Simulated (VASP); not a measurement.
Set up this calculation in VASP 6.6.1, as the native input.

- Task: single point
- Functional: r2SCAN
- Potentials or basis: VASP PAW PBE potentials, release 64 (Cd, Hg, S)
- Cutoff: 550 eV
- k mesh: 4 × 4 × 4
- Occupations: gaussian, width 0.01 eV
- Spin: no spin polarisation
- Dipole correction: no
- Further INCAR settings: ALGO = Normal; EDIFF = 1e-06; NBANDS = 26

The system is CdHgS2.

```
Cd Hg S
1.0
     2.08930    1.20626    6.80258
    -2.08930    1.20626    6.80258
     0.00000   -2.41252    6.80258
Cd Hg S
1 1 2
Direct
  0.00065 0.00065 0.00065
  0.49969 0.49969 0.49969
  0.37392 0.37392 0.37392
  0.87574 0.87574 0.87574
```

One way to write it, as run:

POSCAR

```
CdHgS2
1.0
    2.0893007421      1.2062583459      6.8025831709
   -2.0893007421      1.2062583459      6.8025831709
    0.0000000000     -2.4125166917      6.8025831709
Cd Hg S
1 1 2
Direct
    1.0006510930      0.0006510930      0.0006510930
    0.4996895807      0.4996895807      0.4996895807
    0.3739237543      0.3739237543      0.3739237543
    0.8757355719      0.8757355719      0.8757355719
```

INCAR.step1

```
PREC = Accurate
ENCUT = 550
ISMEAR = 0
SIGMA = 0.01
LREAL = False
LASPH = True
NELM = 120
NBANDS = 26
GGA = PE
ALGO = Normal
EDIFF = 1E-5
LWAVE = True
LCHARG = False
GGA_COMPAT = False
```

INCAR.step2

```
PREC = Accurate
ENCUT = 550
EDIFF = 1E-6
ISMEAR = 0
SIGMA = 0.01
LREAL = False
LASPH = True
NELM = 120
ALGO = Normal
ISIF = 2
LWAVE = False
LCHARG = False
METAGGA = R2SCAN
LMIXTAU = True
NBANDS = 26
ISTART = 1
GGA_COMPAT = False
```

KPOINTS

```
regular mesh
0
Gamma
  4 4 4
```

Potentials or basis: VASP PAW PBE potentials, release 64 (Cd, Hg, S).

The run is started by

```console
$ cat potpaw_PBE.64/Cd/POTCAR potpaw_PBE.64/Hg/POTCAR potpaw_PBE.64/S/POTCAR > POTCAR
$ cp INCAR.step1 INCAR
$ mpirun -np 1 vasp_std > vasp.out
$ cp INCAR.step2 INCAR
$ mpirun -np 1 vasp_std > vasp.out
```

Results of the run:

| Item | Value |
| --- | --- |
| Pressure | 0.3 GPa |
| Largest force | 0.026 eV/Å |
| Band gap on the k mesh | 0.50 eV, direct |

Caveat: the k points lie up to 0.44 Å⁻¹ apart; the PAW data sets were made with another functional, which shifts forces and pressure a little; spin-orbit coupling is left out, which moves the levels of the heavy elements.

Run time: 11 min on 1 thread of Intel Xeon 8259CL, with other jobs on the host, peak memory 0.49 GiB.
